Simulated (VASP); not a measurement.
# RhPbBr3 (Pm-3m) in VASP: single point with BLYP

Aim: the single point of RhPbBr3 with BLYP.

Everything below comes from runs of VASP 6.6.1. Logs are shortened: lines on timing, memory, paths and dates and some standing lists are left out, and cuts for length are marked.

**1. The cell of the first run**

It takes space group Pm-3m (No. 221, cubic). The conventional cell has a = 5.177 Å, b = 5.177 Å, c = 5.177 Å, α = 90.00°, β = 90.00°, γ = 90.00°. Within 3.4 Å of Pb (site symmetry m-3m) lie 6 Br at 2.59 Å. Within 4.8 Å of Rh (site symmetry m-3m) lie 12 Br at 3.66 Å and 8 Pb at 4.48 Å. Br (site symmetry 4/mmm) has 2 Pb at 2.59 Å within 3.4 Å.

**2. Single point, BLYP**

Input file POSCAR:

```
RhPbBr3
1.0
    5.1773035300      0.0000000000      0.0000000000
    0.0000000000      5.1773035300      0.0000000000
    0.0000000000      0.0000000000      5.1773035300
Pb Rh Br
1 1 3
Direct
    0.5000000000      0.5000000000      0.5000000000
    0.0000000000      0.0000000000      0.0000000000
    0.0000000000      0.5000000000      0.5000000000
    0.5000000000      0.0000000000      0.5000000000
    0.5000000000      0.5000000000      0.0000000000
```

Input file INCAR.step1:

```
SYSTEM = RhPbBr3
AGGAC = 1.0
AGGAX = 1.0
ALDAC = 0.0
ALDAX = 1.0
ALGO = Normal
EDIFF = 1E-6
ENCUT = 400
GGA = B5
GGA_COMPAT = .False.
ISIF = 2
ISMEAR = 1
LASPH = .True.
LCHARG = .True.
LMAXMIX = 4
LORBIT = 11
LREAL = .False.
LWAVE = .False.
NBANDS = 33
NEDOS = 2001
NELM = 120
PREC = Accurate
SIGMA = 0.0328
```

Input file KPOINTS.step1:

```
k-points
0
Gamma
  5 5 5
  0 0 0
```

Input file INCAR.step2:

```
SYSTEM = RhPbBr3
AGGAC = 1.0
AGGAX = 1.0
ALDAC = 0.0
ALDAX = 1.0
ALGO = Normal
EDIFF = 1E-6
ENCUT = 400
GGA = B5
GGA_COMPAT = .False.
ICHARG = 11
ISIF = 2
ISMEAR = -5
LASPH = .True.
LCHARG = .False.
LMAXMIX = 4
LORBIT = 10
LREAL = .False.
LWAVE = .False.
NEDOS = 1001
NELM = 120
PREC = Accurate
SIGMA = 0.0328
```

Input file KPOINTS.step2:

```
k-points
0
Gamma
  8 8 8
  0 0 0
```

Potentials or basis: VASP PAW PBE potentials, release 64 (Pb_d, Rh_pv, Br).

Run with:

```
cat potpaw_PBE.64/Pb_d/POTCAR potpaw_PBE.64/Rh_pv/POTCAR potpaw_PBE.64/Br/POTCAR > POTCAR
cp INCAR.step1 INCAR
cp KPOINTS.step1 KPOINTS
mpirun -np 1 vasp_std > vasp.out
cp INCAR.step2 INCAR
cp KPOINTS.step2 KPOINTS
mpirun -np 1 vasp_std > vasp.out
```

OUTCAR:

```text
SYSTEM = RhPbBr3
   EDIFF = 1E-6
   ENCUT = 400
   GGA = B5
   ICHARG = 11
   ISIF = 2
   ISMEAR = -5
   LASPH = .True.
   LORBIT = 10
   LREAL = .False.
   NELM = 120
   PREC = Accurate

 ion  position               nearest neighbor table
   1  0.500  0.500  0.500-   3 2.59   4 2.59   5 2.59   5 2.59   4 2.59   3 2.59
   2  0.000  0.000  0.000-
   3  0.000  0.500  0.500-   1 2.59   1 2.59
   4  0.500  0.000  0.500-   1 2.59   1 2.59
   5  0.500  0.500  0.000-   1 2.59   1 2.59

  LATTYP: Found a simple cubic cell.
 ALAT       =     5.1773035300

  Lattice vectors:

 A1 = (   5.1773035300,   0.0000000000,   0.0000000000)
 A2 = (   0.0000000000,   5.1773035300,   0.0000000000)
 A3 = (   0.0000000000,   0.0000000000,   5.1773035300)

Analysis of symmetry for initial positions (statically):
=====================================================================
 Subroutine PRICEL returns:
 Original cell was already a primitive cell.

 Routine SETGRP: Setting up the symmetry group for a
 simple cubic supercell.

 Subroutine GETGRP returns: Found 48 space group operations
 (whereof 48 operations were pure point group operations)
 out of a pool of 48 trial point group operations.

The static configuration has the point symmetry O_h .

Analysis of symmetry for dynamics (positions and initial velocities):
=====================================================================
 Subroutine PRICEL returns:
 Original cell was already a primitive cell.

 Routine SETGRP: Setting up the symmetry group for a
 simple cubic supercell.

 Subroutine GETGRP returns: Found 48 space group operations
 (whereof 48 operations were pure point group operations)
 out of a pool of 48 trial point group operations.

The dynamic configuration has the point symmetry O_h .

 Subroutine INISYM returns: Found 48 space group operations
 (whereof 48 operations are pure point group operations),
 and found     1 'primitive' translations

----------------------------------------------------------------------------------------

                                     Primitive cell

  volume of cell :     138.7749

  direct lattice vectors                    reciprocal lattice vectors
     5.177303530  0.000000000  0.000000000     0.193150738  0.000000000  0.000000000
     0.000000000  5.177303530  0.000000000     0.000000000  0.193150738  0.000000000
     0.000000000  0.000000000  5.177303530     0.000000000  0.000000000  0.193150738

  length of vectors
[... 102 lines left out ...]
   NUPDOWN=      -1.0000    fix difference up-down
   EMIN   =  10.00;   EMAX   =-10.00  energy-range for DOS
   EFERMI =   0.00;   METHOD = LEGACY
   ISMEAR =    -5;   SIGMA  =   0.03  broadening in eV -4-tet -1-fermi 0-gaus
   EFERMI_NEDOS =   21; number of points for ismear=-14 and -15
   IALGO  =     38    algorithm
   IMIX   =      4    mixing-type and parameters
     AMIX     =   0.40;   BMIX     =  1.00
     AMIX_MAG =   1.60;   BMIX_MAG =  1.00
  volume/ion in A,a.u.               =      27.75       187.30
  Fermi-wavevector in a.u.,A,eV,Ry     =   1.164916  2.201372 18.463498  1.357029
  Thomas-Fermi vector in A             =   2.301448
   LORBIT       =     10    0 simple, 1 ext, 2 COOP (PROOUT), +10 PAW based schemes
   GGA     = B5    functional components
   LHFCALC =     F    Hartree Fock is set to
   AEXX    =    0.0000 exact exchange contribution
   IVDW    =     0    specifies the selected vdW correction
   LEPSILON=     F    determine dielectric tensor
   LRPA    =     F    only Hartree local field effects (RPA)
 non-spin polarized calculation
 Fermi weights with tetrahedron method with Bloechl corrections
  energy-cutoff  :      400.00
  volume of cell :      138.77
 maximum number of plane-waves:      2560
 NGX is ok and might be reduce to    36

 number of electron      49.9999989 magnetization

 Free energy of the ion-electron system (eV)
  ---------------------------------------------------
  ext. energy  EPLUGINS =         0.00000000
  ---------------------------------------------------
  free energy    TOTEN  =        -9.09198689 eV

  energy without entropy =       -9.09198689  energy(sigma->0) =       -9.09198689

 E-fermi :   4.2686     XC(G=0):  -8.7135

 val. band max:        4.2849982910   @ k =   0.5000   0.3750   0.1250
 cond. band min:       4.2623697612   @ k =   0.5000   0.2500   0.2500
 fundamental gap:     -0.0226285298
 Fermi energy:         4.2685605741

 k-point     1 :       0.0000    0.0000    0.0000
  band No.  band energies     occupation
      1     -39.8961      2.00000
      2     -39.8961      2.00000
      3     -39.8961      2.00000
      4     -13.8289      2.00000
      5     -13.8289      2.00000
      6     -13.0371      2.00000
[... 781 lines left out ...]
     29       7.9170      0.00000
     30       9.2626      0.00000

 [... further k-points ...]

------------------------ aborting loop because EDIFF is reached ----------------------------------------

  FORCE on cell =-STRESS in cart. coord.  units (eV):
  Direction    XX          YY          ZZ          XY          YZ          ZX
  --------------------------------------------------------------------------------------
  -------------------------------------------------------------------------------------
  Total       14.2274127     14.2274127     14.2274127      0.0000000     -0.0000000     -0.0000000
  in kB      164.2576590    164.2576590    164.2576590      0.0000000     -0.0000000     -0.0000000
  external PRESSURE =     164.2576590 kB  Pullay stress =       0.0000000 kB

 VOLUME and BASIS-vectors are now :
 -----------------------------------------------------------------------------
  energy-cutoff  :      400.00
  volume of cell :      138.77
      direct lattice vectors                 reciprocal lattice vectors
     5.177303530  0.000000000  0.000000000     0.193150738  0.000000000  0.000000000
     0.000000000  5.177303530  0.000000000     0.000000000  0.193150738  0.000000000
     0.000000000  0.000000000  5.177303530     0.000000000  0.000000000  0.193150738

 POSITION                                       TOTAL-FORCE (eV/Angst)
 -----------------------------------------------------------------------------------
      2.58865      2.58865      2.58865         0.000000      0.000000      0.000000
      0.00000      0.00000      0.00000         0.000000      0.000000      0.000000
      0.00000      2.58865      2.58865         0.000000      0.000000      0.000000
      2.58865      0.00000      2.58865         0.000000      0.000000      0.000000
      2.58865      2.58865      0.00000         0.000000      0.000000      0.000000
 -----------------------------------------------------------------------------------
    total drift:                                0.000000      0.000000      0.000000

  FREE ENERGIE OF THE ION-ELECTRON SYSTEM (eV)
  ---------------------------------------------------
  free  energy   TOTEN  =        -9.0919868924 eV

  energy  without entropy=       -9.0919868924  energy(sigma->0) =       -9.09198689

 total charge

# of ion       s       p       d       tot
------------------------------------------
    1        1.444   0.818   9.947  12.209
    2        0.051   5.996   7.335  13.382
    3        1.655   3.306   0.034   4.995
    4        1.655   3.306   0.034   4.995
    5        1.655   3.306   0.034   4.995
--------------------------------------------------
tot          6.461  16.732  17.384  40.577
```

OUTCAR.step1:

```text
SYSTEM = RhPbBr3
   EDIFF = 1E-6
   ENCUT = 400
   GGA = B5
   ISIF = 2
   ISMEAR = 1
   LASPH = .True.
   LORBIT = 11
   LREAL = .False.
   NELM = 120
   PREC = Accurate

[... 579 lines left out ...]
  ---------------------------------------------------
  free  energy   TOTEN  =        -9.0442676701 eV

  energy  without entropy=       -9.0390102758  energy(sigma->0) =       -9.04251521

 total charge

# of ion       s       p       d       tot
------------------------------------------
    1        1.407   0.795   9.945  12.147
    2        0.052   5.996   7.466  13.514
    3        1.653   3.292   0.033   4.977
    4        1.653   3.292   0.033   4.977
    5        1.653   3.292   0.033   4.977
--------------------------------------------------
tot          6.417  16.668  17.509  40.594
```

OSZICAR.step1:

```text
N       E                     dE             d eps       ncg     rms          rms(c)
DAV:   1     0.455306983539E+03    0.45531E+03   -0.21596E+04   804   0.122E+03
DAV:   2     0.345958884201E+02   -0.42071E+03   -0.39624E+03   735   0.350E+02
DAV:   3    -0.760543809399E+01   -0.42201E+02   -0.40691E+02   829   0.118E+02
DAV:   4    -0.949284792731E+01   -0.18874E+01   -0.18469E+01   768   0.265E+01
DAV:   5    -0.955871440673E+01   -0.65866E-01   -0.65783E-01   876   0.517E+00    0.954E+00
DAV:   6    -0.917714160338E+01    0.38157E+00   -0.19883E+00   789   0.139E+01    0.782E+00
DAV:   7    -0.916804741319E+01    0.90942E-02   -0.87847E-01   700   0.472E+00    0.406E+00
DAV:   8    -0.906357906159E+01    0.10447E+00   -0.23723E-01   779   0.450E+00    0.970E-01
DAV:   9    -0.905019182607E+01    0.13387E-01   -0.12050E-01   853   0.130E+00    0.112E+00
DAV:  10    -0.904679468546E+01    0.33971E-02   -0.11224E-01   736   0.111E+00    0.360E-01
DAV:  11    -0.904500045372E+01    0.17942E-02   -0.11356E-03   913   0.328E-01    0.211E-01
DAV:  12    -0.904431856648E+01    0.68189E-03   -0.73427E-04   810   0.227E-01    0.663E-02
DAV:  13    -0.904427396202E+01    0.44604E-04   -0.10458E-04   850   0.524E-02    0.232E-02
DAV:  14    -0.904426742401E+01    0.65380E-05   -0.10727E-05   794   0.231E-02    0.388E-03
DAV:  15    -0.904426767014E+01   -0.24613E-06   -0.68653E-07   468   0.516E-03
   1 F= -.90442677E+01 E0= -.90425152E+01  d E =-.525739E-02
```

It took 2.3 min on 1 thread of Intel Xeon 8481C, shared host; peak memory 0.25 GiB.

What came out:

```
Valence electrons inside the program's atomic spheres : Pb 12.21; Rh 13.38; Br 5.00
```

Caveat: the PAW data sets were made with another functional, which shifts forces and pressure a little; spin-orbit coupling is left out, which moves the levels of the heavy elements.
